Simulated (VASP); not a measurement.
Write the native input for VASP 6.6.1 that does the following.

| Quantity | Value |
| --- | --- |
| Task | single point |
| Functional | PBE |
| Dispersion | D3(BJ) |
| Potentials or basis | VASP PAW PBE potentials, release 64 (B, Sb, H) |
| Cutoff | 420 eV |
| k mesh | 9 × 9 × 1 |
| Occupations | gaussian, width 0.02 eV |
| Spin | no spin polarisation |
| Dipole correction | yes |
| Further INCAR settings | ALGO = Normal; EDIFF = 1e-06; NBANDS = 13; NELMDL = -8 |

The structure of BSbH2 lies in POSCAR:

```
BSbH2
1.0
    3.9928451398      0.0000000000      0.0000000000
   -1.9964225699      3.4579053244      0.0000000000
    0.0000000000      0.0000000000     32.0000000000
B Sb H
1 1 2
Direct
    0.3333333333      0.6666666667      0.5087649752
    0.6666666667      0.3333333333      0.4905897145
    0.3333333333      0.6666666667      0.5464819681
    0.6666666667      0.3333333333      0.4369758423
```

This cell differs from its parent crystal: biaxial strain +0.070, then relaxed in part.

These files were run (other wordings do the same):

INCAR

```
SYSTEM = BSbH2
  PREC = Accurate
  ENCUT = 420
  EDIFF = 1E-6
  ISMEAR = 0
  SIGMA = 0.02
  LREAL = .FALSE.
  LASPH = .TRUE.
  NELM = 120
  ALGO = Normal
  ISIF = 2
  LWAVE = .FALSE.
  LCHARG = .FALSE.
  LDIPOL = .TRUE.
  IDIPOL = 3
  DIPOL = 0.5 0.5 0.496
  GGA = PE
  IVDW = 12
  NBANDS = 13
  GGA_COMPAT = .FALSE.
  NELMDL = -8
```

KPOINTS

```
Automatic mesh
0
G
  9 9 1
  0 0 0
```

Potentials or basis: VASP PAW PBE potentials, release 64 (B, Sb, H).

Run with:

```console
$ cat potpaw_PBE.64/B/POTCAR potpaw_PBE.64/Sb/POTCAR potpaw_PBE.64/H/POTCAR > POTCAR
$ mpirun -np 1 vasp_std > vasp.out
```

Results of the run:

```json
{"Largest force": "0.093 eV/Å", "Band gap on the k mesh": "1.64 eV, direct", "Dispersion energy per atom": "-0.085 eV"}
```

Caveat: the cell differs from its parent crystal (biaxial strain +0.070, then relaxed in part); spin-orbit coupling is left out, which moves the levels of the heavy elements.

It took 62 s on 1 thread of Intel(R) Xeon(R) 6975P-C (Granite Rapids) (shared host), peak memory 0.43 GiB.
